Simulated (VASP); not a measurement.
Here is a VASP 6.6.1 calculation.

Contents of POSCAR:

```
MgS
1.0
    0.0000000000      2.6015179370      2.6015179370
    2.6015179370      0.0000000000      2.6015179370
    2.6015179370      2.6015179370      0.0000000000
Mg S
1 1
Direct
    0.0000000000      0.0000000000      0.0000000000
    0.5000000000      0.5000000000      0.5000000000
```

INCAR.step1

```
PREC     = Accurate       # precision mode
ENCUT    = 500            # plane-wave cutoff, eV
EDIFF    = 1E-8           # SCF threshold, eV
ISMEAR   = 0              # smearing method
SIGMA    = 0.01           # smearing width, eV
LREAL    = False          # projectors in reciprocal space
LASPH    = True           # aspherical terms in the spheres
NELM     = 80             # most SCF steps
ALGO     = Normal         # electronic algorithm
LWAVE    = True           # write WAVECAR
LCHARG   = False          # write CHGCAR
GGA      = PE             # functional
```

The input INCAR.step2:

```
PREC     = Accurate       # precision mode
ENCUT    = 500            # plane-wave cutoff, eV
EDIFF    = 1E-8           # SCF threshold, eV
ISMEAR   = 0              # smearing method
SIGMA    = 0.01           # smearing width, eV
LREAL    = False          # projectors in reciprocal space
LASPH    = True           # aspherical terms in the spheres
NELM     = 1              # most SCF steps
ALGO     = Exact          # electronic algorithm
LWAVE    = True           # write WAVECAR
LCHARG   = False          # write CHGCAR
GGA      = PE             # functional
NBANDS   = 150            # bands
LOPTICS  = True           # frequency-dependent dielectric function
ISTART   = 1
```

The input INCAR.step3:

```
PREC     = Accurate       # precision mode
ENCUT    = 500            # plane-wave cutoff, eV
EDIFF    = 1E-8           # SCF threshold, eV
ISMEAR   = 0              # smearing method
SIGMA    = 0.01           # smearing width, eV
LREAL    = False          # projectors in reciprocal space
LASPH    = True           # aspherical terms in the spheres
ALGO     = EVGW0          # electronic algorithm
LWAVE    = False          # write WAVECAR
LCHARG   = False          # write CHGCAR
GGA      = PE             # functional
NELMGW   = 1            
NBANDS   = 150            # bands
ENCUTGW  = 150.0          # cutoff of the response function
NOMEGA   = 96             # frequency points
PRECFOCK = Fast         
ISTART   = 1            
NBANDSGW = 12           
OMEGAMAX = 20
```

KPOINTS

```
Automatic mesh
0
Gamma
  6 6 6
```

Potentials or basis: VASP PAW PBE potentials, release 64 (Mg_GW, S_GW).

Command:

```sh
$ cat potpaw_PBE.64/Mg_GW/POTCAR potpaw_PBE.64/S_GW/POTCAR > POTCAR
$ cp INCAR.step1 INCAR
$ mpirun -np 1 vasp_std > vasp.out
$ cp INCAR.step2 INCAR
$ mpirun -np 1 vasp_std > vasp.out
$ cp INCAR.step3 INCAR
$ mpirun -np 1 vasp_std > vasp.out
```

Task: Estimate the quasiparticle gap.

Result: 4.32 eV.

Task: Predict the least direct quasiparticle gap.

Result: 5.21 eV.

Task: Estimate the least direct gap of the starting levels on the mesh.

Result: 3.71 eV.

Task: Predict the band gap of the starting levels on the mesh.

Result: 2.77 eV.

Caveat: bands, screening cutoff and mesh are small and nothing is extrapolated, so the quasiparticle values aren't converged.

Run time: the VASP run behind this (2 atoms in its input) took 4.5 min of wall time on one MPI rank of Intel Xeon 6975P-C (Granite Rapids). The host was shared with other jobs.
